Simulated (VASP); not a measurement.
Input of a VASP 6.6.1 run:

Contents of INCAR:

```
PREC = Accurate
ENCUT = 600
EDIFF = 1E-6
ISMEAR = -1
SIGMA = 0.3
LREAL = F
LASPH = T
NELM = 120
ALGO = Normal
ISIF = 2
LWAVE = F
LCHARG = T
GGA = PE
LELF = T
LVHAR = T
NBANDS = 17
GGA_COMPAT = F
```

File KPOINTS:

```
Automatic mesh
0
Gamma
  1 1 1
```

POSCAR

```
WO
1.0
    4.2000000000      0.0000000000      0.0000000000
    0.0000000000      4.2000000000      0.0000000000
    0.0000000000      0.0000000000      4.2000000000
W O
1 1
Direct
    0.0000000000      0.0000000000      0.0000000000
    0.2330394712      0.1398236827      0.1048677621
```

Potentials or basis: VASP PAW PBE potentials, release 64 (W_sv, O).

Command:

```bash
$ cat potpaw_PBE.64/W_sv/POTCAR potpaw_PBE.64/O/POTCAR > POTCAR
$ mpirun -np 1 vasp_gam > vasp.out
```

(1) Predict the pressure.

(2) What does it give for the band gap on the k mesh?

(3) Predict the largest force.

Answers

(1) 95.7 GPa.

(2) 0.68 eV.

(3) 118.250 eV/Å.

Caveat: the k points lie up to 1.50 Å⁻¹ apart; spin-orbit coupling is left out, which moves the levels of the heavy elements; forces of over 1 eV/Å act on the atoms, so gaps and moduli don't describe the material at rest.

The PBE single point behind this (2 atoms in its input) took 4 s of wall time on one MPI rank of Intel Xeon Platinum 8481C (Sapphire Rapids). The host was shared, so the time is rough.
